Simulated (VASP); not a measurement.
# AsSe2 (Fd-3m) in VASP: further runs, part 2 of 2

VASP 6.6.1. The steps go on from the part before.

**3. Relaxation of cell and atoms, PBE**

This run uses another cell than the first one, of 21.79 Å³/atom.

Input file INCAR:

```
PREC = Accurate
ENCUT = 600
EDIFF = 1E-6
ISMEAR = 0
SIGMA = 0.1
LREAL = F
LASPH = T
NELM = 80
ALGO = Normal
ISIF = 3
LWAVE = F
LCHARG = F
GGA = PE
IBRION = 2
NSW = 100
EDIFFG = -0.01
```

Input file KPOINTS:

```
Automatic mesh
0
Gamma
  8 8 8
```

Input file POSCAR:

```
AsSe2
1.0
    0.0000000000      4.0284633368      4.0284633368
    4.0284633368      0.0000000000      4.0284633368
    4.0284633368      4.0284633368      0.0000000000
As Se
2 4
Direct
    0.0000000000      0.0000000000      0.0000000000
    0.2500000000      0.2500000000      0.2500000000
    0.6250000000      0.1250000000      0.6250000000
    0.6250000000      0.6250000000      0.1250000000
    0.1250000000      0.6250000000      0.6250000000
    0.6250000000      0.6250000000      0.6250000000
```

Potentials or basis: VASP PAW PBE potentials, release 64 (As, Se).

The run is started by

```console
$ cat potpaw_PBE.64/As/POTCAR potpaw_PBE.64/Se/POTCAR > POTCAR
$ mpirun -np 1 vasp_std > vasp.out
```

OUTCAR:

```text
PREC = Accurate
   ENCUT = 600
   EDIFF = 1E-6
   ISMEAR = 0
   LREAL = F
   LASPH = T
   NELM = 80
   ISIF = 3
   GGA = PE
   IBRION = 2
   NSW = 100
   EDIFFG = -0.01

 ion  position               nearest neighbor table
   1  0.000  0.000  0.000-
   2  0.250  0.250  0.250-
   3  0.625  0.125  0.625-
   4  0.625  0.625  0.125-
   5  0.125  0.625  0.625-
   6  0.625  0.625  0.625-

  LATTYP: Found a face centered cubic cell.
 ALAT       =     8.0569266736

  Lattice vectors:

 A1 = (   0.0000000000,   4.0284633368,   4.0284633368)
 A2 = (   4.0284633368,   0.0000000000,   4.0284633368)
 A3 = (   4.0284633368,   4.0284633368,   0.0000000000)

Analysis of symmetry for initial positions (statically):
=====================================================================
 Subroutine PRICEL returns:
 Original cell was already a primitive cell.

 Routine SETGRP: Setting up the symmetry group for a
 face centered cubic supercell.

 Subroutine GETGRP returns: Found 48 space group operations
 (whereof 24 operations were pure point group operations)
 out of a pool of 48 trial point group operations.

The static configuration has the point symmetry T_d .
 The point group associated with its full space group is O_h .

Analysis of symmetry for dynamics (positions and initial velocities):
[... 152 lines left out ...]
 non-spin polarized calculation
 Gauss-broadening in eV      SIGMA  =   0.10
  energy-cutoff  :      600.00
  volume of cell :      130.75
 maximum number of plane-waves:      4398
 NGX is ok and might be reduce to    48

--------------------------------------- Ionic step        1  -------------------------------------------

 number of electron      33.9999999 magnetization

 Free energy of the ion-electron system (eV)
  ---------------------------------------------------
  ext. energy  EPLUGINS =         0.00000000
  ---------------------------------------------------
  free energy    TOTEN  =       -18.02747119 eV

  energy without entropy =      -17.99255297  energy(sigma->0) =      -18.01001208

 E-fermi :   5.0502     XC(G=0): -10.2270

 val. band max:        5.0426166749   @ k =  -0.3750   0.3750   0.1250
 cond. band min:       5.0519516869   @ k =   0.3750   0.2500   0.0000
 fundamental gap:      0.0093350120
 Fermi energy:         5.0502214851

 k-point     1 :       0.0000    0.0000    0.0000
  band No.  band energies     occupation
      1     -11.0596      2.00000
      2      -7.1882      2.00000
      3      -7.1882      2.00000
      4      -7.1882      2.00000
      5      -5.4412      2.00000
      6      -4.5082      2.00000
[... 646 lines left out ...]
--------------------------------------- Ionic step        3  -------------------------------------------

 number of electron      33.9999999 magnetization

 Free energy of the ion-electron system (eV)
  ---------------------------------------------------
  ext. energy  EPLUGINS =         0.00000000
  ---------------------------------------------------
  free energy    TOTEN  =       -18.04150489 eV

  energy without entropy =      -18.00704472  energy(sigma->0) =      -18.02427481

 E-fermi :   5.3104     XC(G=0): -10.3319

 val. band max:        5.3041427690   @ k =   0.3750   0.0000   0.0000
 cond. band min:       5.3111404365   @ k =   0.3750   0.2500   0.0000
 fundamental gap:      0.0069976675
 Fermi energy:         5.3104042890

 k-point     1 :       0.0000    0.0000    0.0000
  band No.  band energies     occupation
      1     -10.9993      2.00000
      2      -6.9643      2.00000
      3      -6.9643      2.00000
      4      -6.9643      2.00000
      5      -5.2179      2.00000
      6      -4.2637      2.00000
[... 600 lines left out ...]
  FREE ENERGIE OF THE ION-ELECTRON SYSTEM (eV)
  ---------------------------------------------------
  free  energy   TOTEN  =       -18.0415048948 eV

  energy  without entropy=      -18.0070447244  energy(sigma->0) =      -18.02427481

 reached required accuracy - stopping structural energy minimisation
```

OSZICAR:

```text
N       E                     dE             d eps       ncg     rms          rms(c)
DAV:   1     0.183449904847E+03    0.18345E+03   -0.15679E+04  1218   0.157E+03
DAV:   2    -0.324765924772E+01   -0.18670E+03   -0.18215E+03  1626   0.218E+02
[... 22 lines left out ...]
DAV:   1    -0.180438475817E+02   -0.30993E-02   -0.60495E-02  1218   0.125E+00    0.267E-01
DAV:   2    -0.180421496368E+02    0.16979E-02   -0.56694E-03  1583   0.349E-01    0.116E-01
DAV:   3    -0.180416886950E+02    0.46094E-03   -0.11225E-03  1530   0.154E-01    0.645E-02
DAV:   4    -0.180415014373E+02    0.18726E-03   -0.58960E-04  1218   0.118E-01    0.208E-02
DAV:   5    -0.180415035429E+02   -0.21057E-05   -0.17661E-05  1645   0.208E-02    0.127E-02
DAV:   6    -0.180415045573E+02   -0.10144E-05   -0.19686E-06   980   0.705E-03    0.351E-03
DAV:   7    -0.180415048948E+02   -0.33749E-06   -0.37370E-07   734   0.362E-03
   3 F= -.18041505E+02 E0= -.18024275E+02  d E =-.140337E-01
```

CONTCAR:

```text
AsSe2
   1.00000000000000
    -0.0000000000000000    3.9971441986055476    3.9971441986055476
     3.9971441986055476   -0.0000000000000000    3.9971441986055476
     3.9971441986055476    3.9971441986055476    0.0000000000000000
  As              Se
     2     4
Direct
     0.0000000000000000    0.0000000000000000    0.0000000000000000
     0.2500000000000000    0.2500000000000000    0.2500000000000000
     0.6250000000000000    0.1250000000000000    0.6250000000000000
     0.6250000000000000    0.6250000000000000    0.1250000000000000
     0.1250000000000000    0.6250000000000000    0.6250000000000000
     0.6250000000000000    0.6250000000000000    0.6250000000000000

  0.00000000E+00  0.00000000E+00  0.00000000E+00
  0.00000000E+00  0.00000000E+00  0.00000000E+00
  0.00000000E+00  0.00000000E+00  0.00000000E+00
  0.00000000E+00  0.00000000E+00  0.00000000E+00
  0.00000000E+00  0.00000000E+00  0.00000000E+00
  0.00000000E+00  0.00000000E+00  0.00000000E+00
```

Run time: 3.7 min. Hardware: 1 thread of AMD EPYC 7R13 (Zen 3), shared host; peak memory 0.36 GiB.

What came out:

```yaml
Free_energy: -18.0415 eV
Relaxed_volume: 21.29 Å³/atom
Relaxed_cell: a = 5.653 Å, b = 5.653 Å, c = 5.653 Å, α = 60.00°, β = 60.00°, γ = 60.00°
Space_group_after_relaxing_to_0.1_Å: Fd-3m (No. 227)
Energy_gained_by_relaxing: 2.3 meV/atom
Ionic_steps: 3
Pressure_after_relaxing: 0.0 GPa
Band_gap_on_the_k_mesh: zero (bands 17 and 18 overlap by 1.54 eV)
```

The path:
| step | energy change (eV) | largest force (eV/Å) | pressure (GPa) | volume (Å³) |
| --- | --- | --- | --- | --- |
| 1 | 0.0000 | 0.0000 | -1.46 | 130.75 |
| 2 | -0.0133 | 0.0000 | 0.36 | 127.04 |
| 3 | -0.0140 | 0.0000 | 0.00 | 127.73 |

Final structure:
```xyz
6
Lattice="0.0000 3.9971 3.9971 3.9971 0.0000 3.9971 3.9971 3.9971 0.0000" Properties=species:S:1:pos:R:3 pbc="T T T"
As    0.0000    0.0000    0.0000
As    1.9986    1.9986    1.9986
Se    2.9979    4.9964    2.9979
Se    2.9979    2.9979    4.9964
Se    4.9964    2.9979    2.9979
Se    4.9964    4.9964    4.9964
```

**4. Single point, PBE**

This run uses another cell than the first one, of 21.79 Å³/atom.

Input file INCAR:

```
ALGO     = Normal         # electronic algorithm
EDIFF    = 1E-6           # SCF threshold, eV
ENCUT    = 500            # plane-wave cutoff, eV
GGA      = PE             # functional
GGA_COMPAT= False        
ISIF     = 2              # what is computed and relaxed
ISMEAR   = 0              # smearing method
LASPH    = True           # aspherical terms in the spheres
LCHARG   = False          # write CHGCAR
LREAL    = False          # projectors in reciprocal space
LWAVE    = False          # write WAVECAR
NBANDS   = 26             # bands
NELM     = 120            # most SCF steps
PREC     = Accurate       # precision mode
SIGMA    = 0.1            # smearing width, eV
```

Input file KPOINTS:

```
k-points
0
Gamma
  4 4 4
```

Input file POSCAR:

```
AsSe2
1.0
    0.0000000000      4.0284633368      4.0284633368
    4.0284633368      0.0000000000      4.0284633368
    4.0284633368      4.0284633368      0.0000000000
As Se
2 4
Direct
    0.5000000000      0.5000000000      0.5000000000
    0.7500000000      0.7500000000      0.7500000000
    0.1250000000      0.6250000000      0.1250000000
    0.1250000000      0.1250000000      0.6250000000
    0.6250000000      0.1250000000      0.1250000000
    0.1250000000      0.1250000000      0.1250000000
```

Potentials or basis: VASP PAW PBE potentials, release 64 (As, Se).

The run is started by

```console
$ cat potpaw_PBE.64/As/POTCAR potpaw_PBE.64/Se/POTCAR > POTCAR
$ mpirun -np 1 vasp_std > vasp.out
```

OUTCAR:

```text
EDIFF = 1E-6
   ENCUT = 500
   GGA = PE
   ISIF = 2
   ISMEAR = 0
   LASPH = True
   LREAL = False
   NELM = 120
   PREC = Accurate

 ion  position               nearest neighbor table
   1  0.500  0.500  0.500-
   2  0.750  0.750  0.750-
   3  0.125  0.625  0.125-
   4  0.125  0.125  0.625-
   5  0.625  0.125  0.125-
[... 421 lines left out ...]
  Direction    XX          YY          ZZ          XY          YZ          ZX
  --------------------------------------------------------------------------------------
  -------------------------------------------------------------------------------------
  Total       -0.0038966     -0.0038966     -0.0038966      0.0000000     -0.0000000     -0.0000000
  in kB       -0.0477467     -0.0477467     -0.0477467      0.0000000     -0.0000000     -0.0000000
  external PRESSURE =      -0.0477467 kB  Pullay stress =       0.0000000 kB

 VOLUME and BASIS-vectors are now :
 -----------------------------------------------------------------------------
  energy-cutoff  :      500.00
  volume of cell :      130.75
      direct lattice vectors                 reciprocal lattice vectors
     0.000000000  4.028463337  4.028463337    -0.124116805  0.124116805  0.124116805
     4.028463337  0.000000000  4.028463337     0.124116805 -0.124116805  0.124116805
     4.028463337  4.028463337  0.000000000     0.124116805  0.124116805 -0.124116805

 POSITION                                       TOTAL-FORCE (eV/Angst)
 -----------------------------------------------------------------------------------
      4.02846      4.02846      4.02846        -0.000000     -0.000000     -0.000000
      6.04270      6.04270      6.04270         0.000000      0.000000      0.000000
      3.02135      1.00712      3.02135        -0.000000     -0.000000      0.000000
      3.02135      3.02135      1.00712        -0.000000     -0.000000      0.000000
      1.00712      3.02135      3.02135        -0.000000     -0.000000      0.000000
      1.00712      1.00712      1.00712        -0.000000     -0.000000      0.000000
 -----------------------------------------------------------------------------------
    total drift:                                0.000000     -0.000000      0.000000

  FREE ENERGIE OF THE ION-ELECTRON SYSTEM (eV)
  ---------------------------------------------------
  free  energy   TOTEN  =       -17.6295471416 eV

  energy  without entropy=      -17.6061186868  energy(sigma->0) =      -17.61783291
```

OSZICAR:

```text
N       E                     dE             d eps       ncg     rms          rms(c)
DAV:   1     0.150434645787E+03    0.15043E+03   -0.13694E+04   416   0.109E+03
DAV:   2    -0.659779276294E+01   -0.15703E+03   -0.14990E+03   556   0.172E+02
DAV:   3    -0.175894858230E+02   -0.10992E+02   -0.10830E+02   494   0.484E+01
DAV:   4    -0.176839673707E+02   -0.94482E-01   -0.94411E-01   480   0.525E+00
DAV:   5    -0.176844881837E+02   -0.52081E-03   -0.52076E-03   470   0.410E-01    0.812E+00
DAV:   6    -0.176579140033E+02    0.26574E-01   -0.34987E-01   464   0.138E+00    0.475E+00
DAV:   7    -0.176522981061E+02    0.56159E-02   -0.33754E-01   496   0.163E+00    0.288E+00
DAV:   8    -0.176293668699E+02    0.22931E-01   -0.90029E-02   448   0.979E-01    0.194E-01
DAV:   9    -0.176296230900E+02   -0.25622E-03   -0.51552E-03   448   0.293E-01    0.889E-02
DAV:  10    -0.176295525927E+02    0.70497E-04   -0.44092E-04   448   0.819E-02    0.219E-02
DAV:  11    -0.176295492018E+02    0.33909E-05   -0.45238E-05   442   0.296E-02    0.149E-02
DAV:  12    -0.176295471146E+02    0.20871E-05   -0.96324E-06   442   0.136E-02    0.295E-03
DAV:  13    -0.176295471416E+02   -0.26999E-07   -0.26447E-07   242   0.253E-03
   1 F= -.17629547E+02 E0= -.17617833E+02  d E =-.234285E-01
```

It took 27 s on 1 thread of Intel Xeon 8481C, shared host; peak memory 0.24 GiB.

Results:

| Quantity | Value |
| --- | --- |
| Free energy | -17.6295 eV |
| Pressure | 0.0 GPa |
| Band gap on the k mesh | zero (bands 17 and 18 overlap by 1.27 eV) |

**5. The runs side by side**

```tsv
task	cell	k mesh	cutoff (eV)	gap on the mesh (eV)	pressure (GPa)
single point	a = 5.653 Å, angles 60.0°, 6 atoms	8 × 8 × 8	520	none	0.0
relaxation of cell and atoms	relaxed from a = 5.697 Å, angles 60.0°, 6 atoms	8 × 8 × 8	600	none	0.0
single point	a = 5.697 Å, angles 60.0°, 6 atoms	4 × 4 × 4	500	none	0.0
```

Alike in all rows: level PBE; potentials or basis VASP PAW PBE potentials, release 64 (As, Se); no spin polarisation; smearing gaussian 0.1 eV.

Total energies depend on the potentials used, so only differences within one code and one set of settings carry meaning.

The gap in the log of VASP goes by the Fermi energy; the results here count the filled bands.